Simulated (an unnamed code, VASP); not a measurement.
## C3N4 in VASP and in the unnamed code

INCAR

```
  ALGO = Normal
  EDIFF = 1E-6
  EDIFFG = -0.05
  ENCUT = 600
  IBRION = 2
  ISIF = 3
  ISMEAR = 0
  LASPH = T
  LCHARG = F
  LREAL = F
  LWAVE = F
  NELM = 100
  NSW = 100
  PREC = Accurate
  SIGMA = 0.1
```

File KPOINTS:

```
k-points
0
Gamma
  6 6 6
```

Contents of POSCAR:

```
C3N4
1.0
    2.3922169139      1.3811470792      3.5688932122
   -2.3922169139      1.3811470792      3.5688932122
    0.0000000000     -2.7622941584      3.5688932122
C N
3 4
Direct
    0.4900670000      0.4900670000      0.0193280000
    0.4900670000      0.0193280000      0.4900670000
    0.0193280000      0.4900670000      0.4900670000
    0.6597020000      0.1701150000      0.1701150000
    0.1701150000      0.1701150000      0.6597020000
    0.6656050000      0.6656050000      0.6656050000
    0.1701150000      0.6597020000      0.1701150000
```

Input for the unnamed code:

```yaml
crystal:
  lattice:
    - [2.3922169139, 1.3811470792, 3.5688932122]
    - [-2.3922169139, 1.3811470792, 3.5688932122]
    - [0.0, -2.7622941584, 3.5688932122]
  atoms:
    - { symbol: C, position: [0.490067, 0.490067, 0.019328] }
    - { symbol: C, position: [0.490067, 0.019328, 0.490067] }
    - { symbol: C, position: [0.019328, 0.490067, 0.490067] }
    - { symbol: "N", position: [0.659702, 0.170115, 0.170115] }
    - { symbol: "N", position: [0.170115, 0.170115, 0.659702] }
    - { symbol: "N", position: [0.665605, 0.665605, 0.665605] }
    - { symbol: "N", position: [0.170115, 0.659702, 0.170115] }
basis:
  ecutwfc: 420
kpoints:
  mp_grid: { grid: [6, 6, 6] }
hamiltonian:
  xc: lda
scf:
  occupations: { method: gaussian, width: 0.1 }
output:
  forces: true
  stress: true
  eigenvalues: true
relax:
  adjacent_minimum: "off"
  f_tol: 0.05
  max_steps: 80
  cell: { stress_tol: 0.5 }
```

Alike in both runs: task relaxation of cell and atoms; functional LDA; k mesh 6 × 6 × 6; occupations gaussian, width 0.1 eV; no spin polarisation.

|  | VASP | unnamed code |
| --- | --- | --- |
| version | VASP 6.6.1 | unnamed code |
| potentials or method | VASP PAW LDA potentials, release 64 (C, N), cutoff 600 eV | scalar-relativistic, plane waves, PAW |
| valence electrons in the cell | 32 | 32 |

```csv
,VASP,unnamed code,unnamed code less VASP
"gap on the k mesh at the Fermi level, each at its own relaxed structure (eV)",0.98,1.04,+0.056
relaxed volume (Å³/atom),8.49,8.55,+0.064
relaxed cell length with the largest relative difference (Å),4.107,4.125,+0.0186
```

LDA's correlation is that of Perdew and Zunger in VASP and of Perdew and Wang (1992) in the unnamed code.

Noted on VASP's run: the volume moved by over 15 %.

How long it took:

|  | VASP | unnamed code |
| --- | --- | --- |
| wall time | not given | 30 s |
| run on | 1 core | 2 threads |
| processor | virtual AMD Turin | Arm Neoverse V1 |
| launch command | `mpirun -np 1 vasp_std > vasp.out` | `dft run input.yaml --threads 2 --pin off --max-ram 6144MiB --backend cpu --events-out ev --progress --plain --runs-dir out` |

Each run was timed once on a shared host, so it is rough. The unnamed code's time covers its whole relaxation, of 9 steps. The unnamed code was a development build. These times show the scale of the cost.
